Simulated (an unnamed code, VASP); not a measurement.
Gd: VASP beside the unnamed code

```xyz
1
Lattice="0.0000 2.5437 2.5437 2.5437 0.0000 2.5437 2.5437 2.5437 0.0000" Properties=species:S:1:pos:R:3 pbc="T T T"
Gd    0.0000    0.0000    0.0000
```

Alike in both runs: functional PBE; k mesh 14 × 14 × 14; occupations fermi-dirac, width 0.05 eV; collinear spin.

The unnamed code relaxed the structure, and its values are those at the end. VASP's run is a single point on that final structure, the one shown.

|  | VASP | unnamed code |
| --- | --- | --- |
| version | VASP 6.6.1 | unnamed code |
| potentials or method | VASP PAW PBE potentials, release 64 (Gd) | PAW with the unnamed code's default frozen-core files, scalar-relativistic |
| plane-wave cutoff (eV) | 520 | 420 |
| valence electrons in the cell | 18 | 18 |

|  | VASP | unnamed code | unnamed code less VASP |
| --- | --- | --- | --- |
| pressure (GPa) | 0.0 | 0.0 | 0.00 |
| net moment per atom (μB) | 7.44 | 7.43 | -0.002 |
| size of the moment on the site where the two differ most (μB) | 6.92 | 7.23 | +0.309 |

Site moments also hang on the region over which each program counts them.

Neither program's run includes spin-orbit coupling.

How long it took:

|  | VASP | unnamed code |
| --- | --- | --- |
| wall time | not given | 8.7 s |
| run on | 1 core | 2 threads |
| processor | AMD EPYC 9R45 (Zen 5) | Arm Neoverse V1 |
| launch command | `mpirun -np 1 vasp_std > vasp.out` | `dft run input.yaml --threads 2 --pin off --max-ram 7168MiB --backend cpu --events-out ev --progress --plain --runs-dir out` |

Each run was timed once on a host shared with other jobs, which can slow it. The unnamed code's time covers its whole relaxation, of 2 steps. The unnamed code was a development build. These times show the scale of the cost.
